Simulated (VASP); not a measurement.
# Ag (Im-3m) in VASP: notebook

Runs on Ag. Level: r2SCAN. Tasks: single point.

Program: VASP 6.6.1. These are calculated values, not measurements. Logs are shortened: lines on timing, memory, paths and dates and some standing lists are left out, and cuts for length are marked.

## Step 1: The cell of the first run

Symmetry: Im-3m, No. 229, cubic system. Conventional cell: a = 3.105 Å, b = 3.105 Å, c = 3.105 Å, α = 90.00°, β = 90.00°, γ = 90.00°. Within 3.5 Å of Ag (site symmetry m-3m) lie 14 Ag at 2.69 to 3.11 Å.

This isn't the form of Ag at room conditions, which is fcc.

## Step 2: Single point, r2SCAN (strain -0.050 along x and y, -0.050 along z)

POSCAR reads:

```
Ag
1.0
   -1.5525542660      1.5525542660      1.5525542660
    1.5525542660     -1.5525542660      1.5525542660
    1.5525542660      1.5525542660     -1.5525542660
Ag
1
Direct
    0.0000000000      0.0000000000      0.0000000000
```

INCAR.step1 reads:

```
PREC     = Accurate       # precision mode
ENCUT    = 520            # plane-wave cutoff, eV
ISMEAR   = 0              # smearing method
SIGMA    = 0.15           # smearing width, eV
LREAL    = False          # projectors in reciprocal space
LASPH    = True           # aspherical terms in the spheres
NELM     = 100            # most SCF steps
NBANDS   = 12             # bands
GGA      = PE             # functional
ALGO     = Normal         # electronic algorithm
EDIFF    = 1E-4           # SCF threshold, eV
LWAVE    = True           # write WAVECAR
LCHARG   = False          # write CHGCAR
```

INCAR.step2 reads:

```
PREC     = Accurate       # precision mode
ENCUT    = 520            # plane-wave cutoff, eV
EDIFF    = 1E-6           # SCF threshold, eV
ISMEAR   = 0              # smearing method
SIGMA    = 0.15           # smearing width, eV
LREAL    = False          # projectors in reciprocal space
LASPH    = True           # aspherical terms in the spheres
NELM     = 100            # most SCF steps
ALGO     = Normal         # electronic algorithm
ISIF     = 2              # what is computed and relaxed
LWAVE    = False          # write WAVECAR
LCHARG   = False          # write CHGCAR
METAGGA  = R2SCAN         # meta-GGA
LMIXTAU  = True         
NBANDS   = 12             # bands
ISTART   = 1
```

KPOINTS reads:

```
regular mesh
0
Gamma
  26 26 26
```

Potentials or basis: VASP PAW PBE potentials, release 64 (Ag).

On the command line:

```
$ cat potpaw_PBE.64/Ag/POTCAR > POTCAR
$ cp INCAR.step1 INCAR
$ mpirun -np 1 vasp_std > vasp.out
$ cp INCAR.step2 INCAR
$ mpirun -np 1 vasp_std > vasp.out
```

OUTCAR:

```text
PREC = Accurate
   ENCUT = 520
   EDIFF = 1E-6
   ISMEAR = 0
   LREAL = False
   LASPH = True
   NELM = 100
   ISIF = 2
   METAGGA = R2SCAN
   ISTART = 1

 ion  position               nearest neighbor table
   1  0.000  0.000  0.000-

  LATTYP: Found a body centered cubic cell.
 ALAT       =     3.1051085320

  Lattice vectors:

 A1 = (  -1.5525542660,   1.5525542660,   1.5525542660)
 A2 = (   1.5525542660,  -1.5525542660,   1.5525542660)
 A3 = (   1.5525542660,   1.5525542660,  -1.5525542660)

Analysis of symmetry for initial positions (statically):
=====================================================================
 Subroutine PRICEL returns:
 Original cell was already a primitive cell.

 Routine SETGRP: Setting up the symmetry group for a
 body centered cubic supercell.

 Subroutine GETGRP returns: Found 48 space group operations
 (whereof 48 operations were pure point group operations)
 out of a pool of 48 trial point group operations.

The static configuration has the point symmetry O_h .

Analysis of symmetry for dynamics (positions and initial velocities):
=====================================================================
 Subroutine PRICEL returns:
 Original cell was already a primitive cell.

 Routine SETGRP: Setting up the symmetry group for a
 body centered cubic supercell.

 Subroutine GETGRP returns: Found 48 space group operations
 (whereof 48 operations were pure point group operations)
 out of a pool of 48 trial point group operations.

The dynamic configuration has the point symmetry O_h .

 Subroutine INISYM returns: Found 48 space group operations
 (whereof 48 operations are pure point group operations),
 and found     1 'primitive' translations

----------------------------------------------------------------------------------------

                                     Primitive cell

  volume of cell :      14.9693

  direct lattice vectors                    reciprocal lattice vectors
    -1.552554266  1.552554266  1.552554266     0.000000000  0.322049935  0.322049935
     1.552554266 -1.552554266  1.552554266     0.322049935  0.000000000  0.322049935
     1.552554266  1.552554266 -1.552554266     0.322049935  0.322049935  0.000000000

  length of vectors
     2.689102870  2.689102870  2.689102870     0.455447385  0.455447385  0.455447385

  position of ions in fractional coordinates (direct lattice)
     0.000000000  0.000000000  0.000000000

  ion indices of the primitive-cell ions
   primitive index   ion index
                 1           1

----------------------------------------------------------------------------------------

 KPOINTS: regular mesh

Automatic generation of k-mesh.
 Grid dimensions read from file:
 generate k-points for:   26   26   26

 Generating k-lattice:

  Cartesian coordinates                     Fractional coordinates (reciprocal lattice)
     0.000000000  0.012386536  0.012386536     0.038461538  0.000000000  0.000000000
     0.012386536  0.000000000  0.012386536     0.000000000  0.038461538  0.000000000
     0.012386536  0.012386536  0.000000000     0.000000000  0.000000000  0.038461538

  Length of vectors
     0.017517207  0.017517207  0.017517207

  Shift w.r.t. Gamma in fractional coordinates (k-lattice)
     0.000000000  0.000000000  0.000000000

 Subroutine IBZKPT returns following result:
 ===========================================

 Found    511 irreducible k-points:

 Following reciprocal coordinates:
            Coordinates               Weight
  0.000000  0.000000  0.000000      1.000000
  0.038462  0.000000  0.000000     12.000000
  0.076923  0.000000  0.000000     12.000000
  0.115385  0.000000  0.000000     12.000000
  0.153846  0.000000  0.000000     12.000000
  0.192308  0.000000  0.000000     12.000000
[... 16 lines left out ...]
  0.346154  0.038462  0.000000     48.000000
  0.384615  0.038462 -0.000000     48.000000
 [... further k-points ...]
   k-points           NKPTS =    511   k-points in BZ     NKDIM =    511   number of bands    NBANDS=     12
   number of dos      NEDOS =    301   number of ions     NIONS =      1
   total plane-waves  NPLWV =   8000
   dimension x,y,z NGX =    20 NGY =   20 NGZ =   20
   dimension x,y,z NGXF=    40 NGYF=   40 NGZF=   40
   ions per type =               1
   NGX,Y,Z   is equivalent  to a cutoff of  12.36, 12.36, 12.36 a.u.
   NGXF,Y,Z  is equivalent  to a cutoff of  24.73, 24.73, 24.73 a.u.
 SYSTEM =  unknown system
   PREC   = accura    normal or accurate (medium, high low for compatibility)
   ISTART =      1    job   : 0-new  1-cont  2-samecut
   ICHARG =      0    charge: 1-file 2-atom 10-const
   ISPIN  =      1    spin polarized calculation?
   LNONCOLLINEAR =      F non collinear calculations
   LSORBIT =      F    spin-orbit coupling
   LASPH  =      T    aspherical Exc in radial PAW
   ENCUT  =  520.0 eV  38.22 Ry    6.18 a.u.   5.00  5.00  5.00*2*pi/ulx,y,z
   NELM   =    100;   NELMIN=  2; NELMDL=  0     # of ELM steps
   EDIFF  = 0.1E-05   stopping-criterion for ELM
   LREAL  =      F    real-space projection
[... 7 lines left out ...]
   TEBEG  =    0.0;   TEEND  =   0.0 temperature during run
   PSTRESS=    0.0 pullay stress
   NELECT =      11.0000    total number of electrons
   NUPDOWN=      -1.0000    fix difference up-down
   EMIN   =  10.00;   EMAX   =-10.00  energy-range for DOS
   EFERMI =   0.00;   METHOD = LEGACY
   ISMEAR =     0;   SIGMA  =   0.15  broadening in eV -4-tet -1-fermi 0-gaus
   EFERMI_NEDOS =   21; number of points for ismear=-14 and -15
   IALGO  =     38    algorithm
   IMIX   =      4    mixing-type and parameters
     AMIX     =   0.40;   BMIX     =  1.00
     AMIX_MAG =   1.60;   BMIX_MAG =  1.00
  volume/ion in A,a.u.               =      14.97       101.02
  Fermi-wavevector in a.u.,A,eV,Ry     =   1.477312  2.791715 29.694052  2.182451
  Thomas-Fermi vector in A             =   2.591732
   LORBIT       =      0    0 simple, 1 ext, 2 COOP (PROOUT), +10 PAW based schemes
   METAGGA = R2SCAN    functional components
   LHFCALC =     F    Hartree Fock is set to
   AEXX    =    0.0000 exact exchange contribution
   IVDW    =     0    specifies the selected vdW correction
   LEPSILON=     F    determine dielectric tensor
   LRPA    =     F    only Hartree local field effects (RPA)
 non-spin polarized calculation
 Gauss-broadening in eV      SIGMA  =   0.15
  energy-cutoff  :      520.00
  volume of cell :       14.97
 maximum number of plane-waves:       420
   NGX =  9   NGY =  9   NGZ =  9

 number of electron      11.0000001 magnetization

 Free energy of the ion-electron system (eV)
  ---------------------------------------------------
  ext. energy  EPLUGINS =         0.00000000
  ---------------------------------------------------
  free energy    TOTEN  =       -21.16879137 eV

  energy without entropy =      -21.16447580  energy(sigma->0) =      -21.16663358

 E-fermi :  10.4240     XC(G=0): -13.9064

 val. band max:       10.4195863342   @ k =  -0.3077   0.4615   0.0769
 cond. band min:      10.4293790360   @ k =  -0.4615   0.5000   0.0385
 fundamental gap:      0.0097927018
 Fermi energy:        10.4239857450

 k-point     1 :       0.0000    0.0000    0.0000
  band No.  band energies     occupation
      1       1.3629      2.00000
      2       4.5520      2.00000
      3       4.5520      2.00000
      4       4.5520      2.00000
      5       6.2326      2.00000
      6       6.2326      2.00000
      7      29.5609      0.00000
      8      29.5609      0.00000
      9      29.5609      0.00000
     10      37.3723      0.00000
     11      37.3723      0.00000
     12      38.4318      0.00000

 k-point     2 :       0.0385    0.0000    0.0000
  band No.  band energies     occupation
      1       1.4198      2.00000
      2       4.5361      2.00000
      3       4.5541      2.00000
      4       4.5878      2.00000
      5       6.2141      2.00000
      6       6.2338      2.00000
      7      29.4728      0.00000
      8      29.5595      0.00000
      9      29.6138      0.00000
     10      36.5036      0.00000
     11      36.9731      0.00000
     12      38.0194      0.00000

 k-point     3 :       0.0769    0.0000    0.0000
  band No.  band energies     occupation
      1       1.5872      2.00000
      2       4.4892      2.00000
      3       4.5604      2.00000
      4       4.6937      2.00000
      5       6.1637      2.00000
      6       6.2373      2.00000
      7      29.1755      0.00000
      8      29.5274      0.00000
      9      29.7690      0.00000
     10      35.4732      0.00000
     11      36.0114      0.00000
     12      37.0562      0.00000

 k-point     4 :       0.1154    0.0000    0.0000
  band No.  band energies     occupation
      1       1.8542      2.00000
      2       4.4151      2.00000
      3       4.5736      2.00000
      4       4.8667      2.00000
      5       6.0954      2.00000
      6       6.2436      2.00000
      7      28.5835      0.00000
      8      29.3846      0.00000
      9      30.0164      0.00000
     10      34.7404      0.00000
     11      35.0178      0.00000
     12      35.8613      0.00000

 k-point     5 :       0.1538    0.0000    0.0000
  band No.  band energies     occupation
      1       2.1957      2.00000
      2       4.3188      2.00000
      3       4.6068      2.00000
      4       5.1010      2.00000
      5       6.0285      2.00000
      6       6.2533      2.00000
      7      27.6251      0.00000
      8      29.0411      0.00000
      9      30.3396      0.00000
     10      34.2869      0.00000
     11      34.4342      0.00000
     12      34.5781      0.00000
[... 228 lines left out ...]
      1       3.0413      2.00000
      2       3.9143      2.00000
      3       5.5638      2.00000
      4       5.9815      2.00000
      5       6.3148      2.00000
      6       6.4701      2.00000
      7      22.3843      0.00000
      8      26.6555      0.00000
      9      29.7562      0.00000
     10      31.8458      0.00000
     11      34.2053      0.00000
     12      36.2476      0.00000

 k-point    22 :       0.3077    0.0385    0.0000
  band No.  band energies     occupation
      1       2.9964      2.00000
      2       3.8051      2.00000
      3       5.9797      2.00000
      4       6.1527      2.00000
      5       6.4208      2.00000
      6       6.9984      2.00000
      7      20.7388      0.00000
      8      26.0444      0.00000
      9      28.8291      0.00000
     10      32.1906      0.00000
     11      34.2461      0.00000
     12      37.1410      0.00000

 k-point    23 :       0.3462    0.0385    0.0000
  band No.  band energies     occupation
      1       2.9088      2.00000
      2       3.7108      2.00000
      3       6.0539      2.00000
      4       6.3148      2.00000
      5       6.7594      2.00000
      6       7.7463      2.00000
      7      19.1513      0.00000
      8      25.5267      0.00000
      9      28.0097      0.00000
     10      32.4951      0.00000
     11      34.3578      0.00000
     12      37.6560      0.00000

 k-point    24 :       0.3846    0.0385   -0.0000
  band No.  band energies     occupation
      1       2.8187      2.00000
      2       3.6360      2.00000
      3       6.1069      2.00000
      4       6.3473      2.00000
      5       7.0960      2.00000
      6       8.6389      2.00000
      7      17.6847      0.00000
      8      25.1230      0.00000
      9      27.3497      0.00000
     10      32.7354      0.00000
     11      34.5037      0.00000
     12      37.5304      0.00000

 [... further k-points ...]

------------------------ aborting loop because EDIFF is reached ----------------------------------------

  FORCE on cell =-STRESS in cart. coord.  units (eV):
  Direction    XX          YY          ZZ          XY          YZ          ZX
  --------------------------------------------------------------------------------------
  -------------------------------------------------------------------------------------
  Total        2.2246217      2.2246217      2.2246217      0.0000000     -0.0000000      0.0000000
  in kB      238.1038391    238.1038391    238.1038391      0.0000000     -0.0000000      0.0000000
  external PRESSURE =     238.1038391 kB  Pullay stress =       0.0000000 kB

 VOLUME and BASIS-vectors are now :
 -----------------------------------------------------------------------------
  energy-cutoff  :      520.00
  volume of cell :       14.97
      direct lattice vectors                 reciprocal lattice vectors
    -1.552554266  1.552554266  1.552554266     0.000000000  0.322049935  0.322049935
     1.552554266 -1.552554266  1.552554266     0.322049935  0.000000000  0.322049935
     1.552554266  1.552554266 -1.552554266     0.322049935  0.322049935  0.000000000

 POSITION                                       TOTAL-FORCE (eV/Angst)
 -----------------------------------------------------------------------------------
      0.00000      0.00000      0.00000        -0.000000     -0.000000      0.000000
 -----------------------------------------------------------------------------------
    total drift:                                0.000000     -0.000000      0.000000

  FREE ENERGIE OF THE ION-ELECTRON SYSTEM (eV)
  ---------------------------------------------------
  free  energy   TOTEN  =       -21.1687913682 eV

  energy  without entropy=      -21.1644757965  energy(sigma->0) =      -21.16663358
```

Run time: 3.8 min. Hardware: 1 thread of AMD EPYC 7R13 (Zen 3), shared host; peak memory 0.16 GiB.

What came out:

- Free energy: -21.1688 eV
- Pressure: 23.8 GPa
- Band gap on the k mesh: zero (an odd number of electrons rules out a gap without spin polarisation)

Levels at points of the mesh, in eV from the Fermi level:
```csv
k point,band 2,band 3,band 4,band 5,band 6,band 7,band 8,band 9,band 10,band 11
"(0.00, 0.00, 0.00)",-5.87,-5.87,-5.87,-4.19,-4.19,19.14,19.14,19.14,26.95,26.95
"(0.50, 0.00, 0.00)",-6.88,-4.25,-4.02,-2.87,-0.39,5.13,14.34,16.42,22.48,24.08
"(0.50, 0.50, 0.50)",-7.77,-3.19,-3.19,-3.19,7.65,7.65,7.65,15.23,15.23,15.41
```

Caveat: the cell differs from its parent crystal (strain -0.050 along x and y, -0.050 along z); the cell stands under pressure; the PAW data sets were made with another functional, which shifts forces and pressure a little.

## Step 3: Single point, r2SCAN (strain -0.025 along x and y, -0.025 along z)

POSCAR reads:

```
Ag
1.0
   -1.5934109572      1.5934109572      1.5934109572
    1.5934109572     -1.5934109572      1.5934109572
    1.5934109572      1.5934109572     -1.5934109572
Ag
1
Direct
    0.0000000000      0.0000000000      0.0000000000
```

INCAR.step1 reads:

```
SYSTEM = Ag
PREC = Accurate
ENCUT = 520
ISMEAR = 0
SIGMA = 0.15
LREAL = .FALSE.
LASPH = .TRUE.
NELM = 80
NBANDS = 12
GGA = PE
ALGO = Normal
EDIFF = 1E-4
LWAVE = .TRUE.
LCHARG = .FALSE.
```

INCAR.step2 reads:

```
SYSTEM = Ag
PREC = Accurate
ENCUT = 520
EDIFF = 1E-7
ISMEAR = 0
SIGMA = 0.15
LREAL = .FALSE.
LASPH = .TRUE.
NELM = 80
ALGO = Normal
ISIF = 2
LWAVE = .FALSE.
LCHARG = .TRUE.
METAGGA = R2SCAN
LMIXTAU = .TRUE.
LELF = .TRUE.
LVHAR = .TRUE.
NBANDS = 12
ISTART = 1
```

KPOINTS reads:

```
Automatic mesh
0
G
  26 26 26
  0 0 0
```

Potentials or basis: VASP PAW PBE potentials, release 64 (Ag).

On the command line:

```
$ cat potpaw_PBE.64/Ag/POTCAR > POTCAR
$ cp INCAR.step1 INCAR
$ mpirun -np 1 vasp_std > vasp.out
$ cp INCAR.step2 INCAR
$ mpirun -np 1 vasp_std > vasp.out
```

Wall time 6.9 min (1 thread of AMD EPYC 7R13 (Zen 3), shared host); peak memory 0.19 GiB.

It converged, with:

```yaml
Free_energy: -21.2907 eV
Pressure: 9.4 GPa
Band_gap_on_the_k_mesh: zero (an odd number of electrons rules out a gap without spin polarisation)
```

Levels at points of the mesh, in eV from the Fermi level:
| k point | band 4 | band 5 | band 6 | band 7 | band 8 | band 9 |
| --- | --- | --- | --- | --- | --- | --- |
| (0.00, 0.00, 0.00) | -5.50 | -4.02 | -4.02 | 18.90 | 18.90 | 18.90 |
| (0.50, 0.00, 0.00) | -3.88 | -2.87 | -0.16 | 4.61 | 14.09 | 15.63 |
| (0.50, 0.50, 0.50) | -3.15 | -3.15 | 7.40 | 7.40 | 7.40 | 14.15 |

Caveat: the cell differs from its parent crystal (strain -0.025 along x and y, -0.025 along z); the cell stands under pressure; the PAW data sets were made with another functional, which shifts forces and pressure a little.
